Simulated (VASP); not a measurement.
# PbCl3 (Fm-3m) in VASP: a series of runs

PbCl3 is run at these levels: PBE; tasks: single point, relaxation of cell and atoms.

Everything below comes from runs of VASP 6.6.1. Logs are shortened: lines on timing, memory, paths and dates and some standing lists are left out, and cuts for length are marked.

## Step 1: The cell of the first run

The structure is cubic, space group Fm-3m (No. 225). The conventional cell has a = 7.299 Å, b = 7.299 Å, c = 7.299 Å, α = 90.00°, β = 90.00°, γ = 90.00°. Pb (site symmetry m-3m) has 14 Cl at 3.16 to 3.65 Å within 4.2 Å. Cl (site symmetry -43m) has 4 Pb at 3.16 Å and 10 Cl at 3.16 to 3.65 Å within 4.2 Å. Cl (site symmetry m-3m) has 8 Cl at 3.16 Å and 6 Pb at 3.65 Å within 4.2 Å.

The cell was generated, and may not be a known phase.

## Step 2: Single point, PBE

Input file INCAR:

```
SYSTEM = PbCl3
PREC = Accurate
ENCUT = 500
EDIFF = 1E-6
ISMEAR = 0
SIGMA = 0.1
LREAL = .False.
LASPH = .True.
NELM = 120
ALGO = Normal
ISIF = 2
LWAVE = .False.
LCHARG = .True.
GGA = PE
LELF = .True.
LVHAR = .True.
NBANDS = 26
GGA_COMPAT = .False.
```

Input file KPOINTS:

```
regular mesh
0
Gamma
  4 4 4
  0 0 0
```

Input file POSCAR:

```
PbCl3
1.0
    0.0000000000      3.6496400568      3.6496400568
    3.6496400568      0.0000000000      3.6496400568
    3.6496400568      3.6496400568      0.0000000000
Pb Cl
1 3
Direct
    0.0000000000      0.0000000000      0.0000000000
    0.2500000000      0.2500000000      0.2500000000
    0.7500000000      0.7500000000      0.7500000000
    0.5000000000      0.5000000000      0.5000000000
```

Potentials or basis: VASP PAW PBE potentials, release 64 (Pb_d, Cl).

On the command line:

```
$ cat potpaw_PBE.64/Pb_d/POTCAR potpaw_PBE.64/Cl/POTCAR > POTCAR
$ mpirun -np 1 vasp_std > vasp.out
```

OUTCAR:

```text
SYSTEM = PbCl3
   PREC = Accurate
   ENCUT = 500
   EDIFF = 1E-6
   ISMEAR = 0
   LREAL = .False.
   LASPH = .True.
   NELM = 120
   ISIF = 2
   GGA = PE

 ion  position               nearest neighbor table
   1  0.000  0.000  0.000-   3 3.16   3 3.16   3 3.16   2 3.16   3 3.16   2 3.16   2 3.16   2 3.16

   2  0.250  0.250  0.250-   1 3.16   1 3.16   1 3.16   1 3.16
   3  0.750  0.750  0.750-   1 3.16   1 3.16   1 3.16   1 3.16
   4  0.500  0.500  0.500-

  LATTYP: Found a face centered cubic cell.
 ALAT       =     7.2992801136

  Lattice vectors:

 A1 = (   0.0000000000,   3.6496400568,   3.6496400568)
 A2 = (   3.6496400568,   0.0000000000,   3.6496400568)
 A3 = (   3.6496400568,   3.6496400568,   0.0000000000)

Analysis of symmetry for initial positions (statically):
=====================================================================
 Subroutine PRICEL returns:
 Original cell was already a primitive cell.

 Routine SETGRP: Setting up the symmetry group for a
 face centered cubic supercell.

 Subroutine GETGRP returns: Found 48 space group operations
 (whereof 48 operations were pure point group operations)
 out of a pool of 48 trial point group operations.

The static configuration has the point symmetry O_h .

Analysis of symmetry for dynamics (positions and initial velocities):
=====================================================================
 Subroutine PRICEL returns:
 Original cell was already a primitive cell.

 Routine SETGRP: Setting up the symmetry group for a
 face centered cubic supercell.

 Subroutine GETGRP returns: Found 48 space group operations
 (whereof 48 operations were pure point group operations)
 out of a pool of 48 trial point group operations.

The dynamic configuration has the point symmetry O_h .

 Subroutine INISYM returns: Found 48 space group operations
 (whereof 48 operations are pure point group operations),
 and found     1 'primitive' translations

----------------------------------------------------------------------------------------

                                     Primitive cell

  volume of cell :      97.2255

  direct lattice vectors                    reciprocal lattice vectors
     0.000000000  3.649640057  3.649640057    -0.136999812  0.136999812  0.136999812
     3.649640057  0.000000000  3.649640057     0.136999812 -0.136999812  0.136999812
     3.649640057  3.649640057  0.000000000     0.136999812  0.136999812 -0.136999812

  length of vectors
     5.161370466  5.161370466  5.161370466     0.237290634  0.237290634  0.237290634

  position of ions in fractional coordinates (direct lattice)
     0.000000000  0.000000000  0.000000000
     0.250000000  0.250000000  0.250000000
     0.750000000  0.750000000  0.750000000
     0.500000000  0.500000000  0.500000000

  ion indices of the primitive-cell ions
   primitive index   ion index
                 1           1
                 2           2
                 3           3
                 4           4

----------------------------------------------------------------------------------------

 KPOINTS: regular mesh

Automatic generation of k-mesh.
 Grid dimensions read from file:
 generate k-points for:    4    4    4

 Generating k-lattice:

  Cartesian coordinates                     Fractional coordinates (reciprocal lattice)
    -0.034249953  0.034249953  0.034249953     0.250000000  0.000000000  0.000000000
     0.034249953 -0.034249953  0.034249953     0.000000000  0.250000000  0.000000000
     0.034249953  0.034249953 -0.034249953     0.000000000  0.000000000  0.250000000

  Length of vectors
     0.059322659  0.059322659  0.059322659

  Shift w.r.t. Gamma in fractional coordinates (k-lattice)
     0.000000000  0.000000000  0.000000000

 Subroutine IBZKPT returns following result:
 ===========================================

 Found      8 irreducible k-points:

 Following reciprocal coordinates:
            Coordinates               Weight
  0.000000  0.000000  0.000000      1.000000
  0.250000  0.000000  0.000000      8.000000
  0.500000  0.000000  0.000000      4.000000
  0.250000  0.250000  0.000000      6.000000
  0.500000  0.250000  0.000000     24.000000
 -0.250000  0.250000  0.000000     12.000000
  0.500000  0.500000  0.000000      3.000000
 -0.250000  0.500000  0.250000      6.000000
   k-points           NKPTS =      8   k-points in BZ     NKDIM =      8   number of bands    NBANDS=     26
   number of dos      NEDOS =    301   number of ions     NIONS =      4
   total plane-waves  NPLWV =  64000
   dimension x,y,z NGX =    40 NGY =   40 NGZ =   40
   dimension x,y,z NGXF=    80 NGYF=   80 NGZF=   80
   ions per type =               1   3
   NGX,Y,Z   is equivalent  to a cutoff of  12.88, 12.88, 12.88 a.u.
   NGXF,Y,Z  is equivalent  to a cutoff of  25.77, 25.77, 25.77 a.u.
 SYSTEM =  PbCl3
   PREC   = accura    normal or accurate (medium, high low for compatibility)
   ISTART =      0    job   : 0-new  1-cont  2-samecut
   ICHARG =      2    charge: 1-file 2-atom 10-const
   ISPIN  =      1    spin polarized calculation?
   LNONCOLLINEAR =      F non collinear calculations
   LSORBIT =      F    spin-orbit coupling
   LASPH  =      T    aspherical Exc in radial PAW
   ENCUT  =  500.0 eV  36.75 Ry    6.06 a.u.   9.41  9.41  9.41*2*pi/ulx,y,z
   NELM   =    120;   NELMIN=  2; NELMDL= -5     # of ELM steps
   EDIFF  = 0.1E-05   stopping-criterion for ELM
   LREAL  =      F    real-space projection
   EDIFFG = 0.1E-04   stopping-criterion for IOM
   NSW    =      0    number of steps for IOM
   IBRION =     -1    ionic relax: 0-MD 1-quasi-New 2-CG
   NFREE  =      0    steps in history (QN), initial steepest desc. (CG)
   ISIF   =      2    stress and relaxation
   ISYM   =      2    0-nonsym 1-usesym 2-fastsym
   POTIM  = 0.5000    time-step for ionic-motion
   TEBEG  =    0.0;   TEEND  =   0.0 temperature during run
   PSTRESS=    0.0 pullay stress
   NELECT =      35.0000    total number of electrons
   NUPDOWN=      -1.0000    fix difference up-down
   EMIN   =  10.00;   EMAX   =-10.00  energy-range for DOS
   EFERMI =   0.00;   METHOD = LEGACY
   ISMEAR =     0;   SIGMA  =   0.10  broadening in eV -4-tet -1-fermi 0-gaus
   EFERMI_NEDOS =   21; number of points for ismear=-14 and -15
   IALGO  =     38    algorithm
   IMIX   =      4    mixing-type and parameters
     AMIX     =   0.40;   BMIX     =  1.00
     AMIX_MAG =   1.60;   BMIX_MAG =  1.00
  volume/ion in A,a.u.               =      24.31       164.03
  Fermi-wavevector in a.u.,A,eV,Ry     =   1.164584  2.200745 18.452981  1.356256
  Thomas-Fermi vector in A             =   2.301120
   LORBIT       =      0    0 simple, 1 ext, 2 COOP (PROOUT), +10 PAW based schemes
   GGA     = PE    functional components
   LHFCALC =     F    Hartree Fock is set to
   AEXX    =    0.0000 exact exchange contribution
   IVDW    =     0    specifies the selected vdW correction
   LEPSILON=     F    determine dielectric tensor
   LRPA    =     F    only Hartree local field effects (RPA)
 non-spin polarized calculation
 Gauss-broadening in eV      SIGMA  =   0.10
  energy-cutoff  :      500.00
  volume of cell :       97.23
 maximum number of plane-waves:      2488
 NGX is ok and might be reduce to    40
   NGX = 19   NGY = 19   NGZ = 19

 number of electron      35.0000003 magnetization

 Free energy of the ion-electron system (eV)
  ---------------------------------------------------
  ext. energy  EPLUGINS =         0.00000000
  ---------------------------------------------------
  free energy    TOTEN  =       -11.05601851 eV

  energy without entropy =      -11.00851941  energy(sigma->0) =      -11.03226896

 E-fermi :   2.7635     XC(G=0):  -9.4667

 val. band max:        2.7452044600   @ k =   0.5000   0.0000   0.0000
 cond. band min:       2.7937081553   @ k =   0.5000   0.2500   0.0000
 fundamental gap:      0.0485036953
 Fermi energy:         2.7634896301

 k-point     1 :       0.0000    0.0000    0.0000
  band No.  band energies     occupation
      1     -13.2756      2.00000
      2     -13.2756      2.00000
      3     -13.2756      2.00000
      4     -13.2678      2.00000
      5     -13.2678      2.00000
      6     -11.6482      2.00000
[... 18 lines left out ...]
     25      15.7198      0.00000
     26      15.7198      0.00000

 k-point     2 :       0.2500    0.0000    0.0000
  band No.  band energies     occupation
      1     -13.2910      2.00000
      2     -13.2739      2.00000
      3     -13.2739      2.00000
      4     -13.2675      2.00000
      5     -13.2675      2.00000
      6     -11.4247      2.00000
[... 18 lines left out ...]
     25      14.6310      0.00000
     26      14.9787      0.00000

 k-point     3 :       0.5000    0.0000    0.0000
  band No.  band energies     occupation
      1     -13.3075      2.00000
      2     -13.2734      2.00000
      3     -13.2734      2.00000
      4     -13.2660      2.00000
      5     -13.2660      2.00000
      6     -11.0126      2.00000
[... 18 lines left out ...]
     25      13.9610      0.00000
     26      13.9610      0.00000

 k-point     4 :       0.2500    0.2500    0.0000
  band No.  band energies     occupation
      1     -13.2979      2.00000
      2     -13.2714      2.00000
      3     -13.2714      2.00000
      4     -13.2710      2.00000
      5     -13.2665      2.00000
      6     -11.3573      2.00000
[... 18 lines left out ...]
     25      14.8298      0.00000
     26      14.8371      0.00000

 k-point     5 :       0.5000    0.2500    0.0000
  band No.  band energies     occupation
      1     -13.3052      2.00000
      2     -13.2788      2.00000
      3     -13.2723      2.00000
      4     -13.2700      2.00000
      5     -13.2658      2.00000
      6     -10.9650      2.00000
[... 18 lines left out ...]
     25      14.3496      0.00000
     26      14.5388      0.00000

 k-point     6 :      -0.2500    0.2500    0.0000
  band No.  band energies     occupation
      1     -13.2946      2.00000
      2     -13.2843      2.00000
      3     -13.2712      2.00000
      4     -13.2692      2.00000
      5     -13.2682      2.00000
      6     -11.1049      2.00000
[... 18 lines left out ...]
     25      13.6963      0.00000
     26      13.8683      0.00000

 k-point     7 :       0.5000    0.5000    0.0000
  band No.  band energies     occupation
      1     -13.3204      2.00000
      2     -13.2768      2.00000
      3     -13.2671      2.00000
      4     -13.2671      2.00000
      5     -13.2652      2.00000
      6     -10.8757      2.00000
[... 18 lines left out ...]
     25      13.4077      0.00000
     26      13.8705      0.00000

 k-point     8 :      -0.2500    0.5000    0.2500
  band No.  band energies     occupation
      1     -13.2949      2.00000
      2     -13.2949      2.00000
      3     -13.2739      2.00000
      4     -13.2671      2.00000
      5     -13.2668      2.00000
      6     -10.7119      2.00000
[... 18 lines left out ...]
     25      13.7267      0.00000
     26      14.5267      0.00000

------------------------ aborting loop because EDIFF is reached ----------------------------------------

  FORCE on cell =-STRESS in cart. coord.  units (eV):
  Direction    XX          YY          ZZ          XY          YZ          ZX
  --------------------------------------------------------------------------------------
  -------------------------------------------------------------------------------------
  Total       -0.1981494     -0.1981494     -0.1981494     -0.0000000     -0.0000000      0.0000000
  in kB       -3.2653018     -3.2653018     -3.2653018     -0.0000000     -0.0000000      0.0000000
  external PRESSURE =      -3.2653018 kB  Pullay stress =       0.0000000 kB

 VOLUME and BASIS-vectors are now :
 -----------------------------------------------------------------------------
  energy-cutoff  :      500.00
  volume of cell :       97.23
      direct lattice vectors                 reciprocal lattice vectors
     0.000000000  3.649640057  3.649640057    -0.136999812  0.136999812  0.136999812
     3.649640057  0.000000000  3.649640057     0.136999812 -0.136999812  0.136999812
     3.649640057  3.649640057  0.000000000     0.136999812  0.136999812 -0.136999812

 POSITION                                       TOTAL-FORCE (eV/Angst)
 -----------------------------------------------------------------------------------
      0.00000      0.00000      0.00000        -0.000000     -0.000000     -0.000000
      1.82482      1.82482      1.82482        -0.000000     -0.000000     -0.000000
      5.47446      5.47446      5.47446         0.000000      0.000000      0.000000
      3.64964      3.64964      3.64964        -0.000000      0.000000     -0.000000
 -----------------------------------------------------------------------------------
    total drift:                               -0.000000      0.000000      0.000000

  FREE ENERGIE OF THE ION-ELECTRON SYSTEM (eV)
  ---------------------------------------------------
  free  energy   TOTEN  =       -11.0560185081 eV

  energy  without entropy=      -11.0085194065  energy(sigma->0) =      -11.03226896
```

Wall time 46 s (1 thread of Intel Xeon 8259CL, shared host); peak memory 0.24 GiB.

Results:

```yaml
Free_energy: -11.0560 eV
Pressure: -0.3 GPa
Band_gap_on_the_k_mesh: zero (an odd number of electrons rules out a gap without spin polarisation)
```

Caveat: the k points lie up to 0.37 Å⁻¹ apart, too coarse for converged energies and pressures of a metal; spin-orbit coupling is left out, which moves the levels of the heavy elements; an odd number of electrons without spin polarisation forces a metal; a magnetic or distorted state may lie lower.

[end of part 1 of 2]

The gap in the log of VASP goes by the Fermi energy; the results here count the filled bands.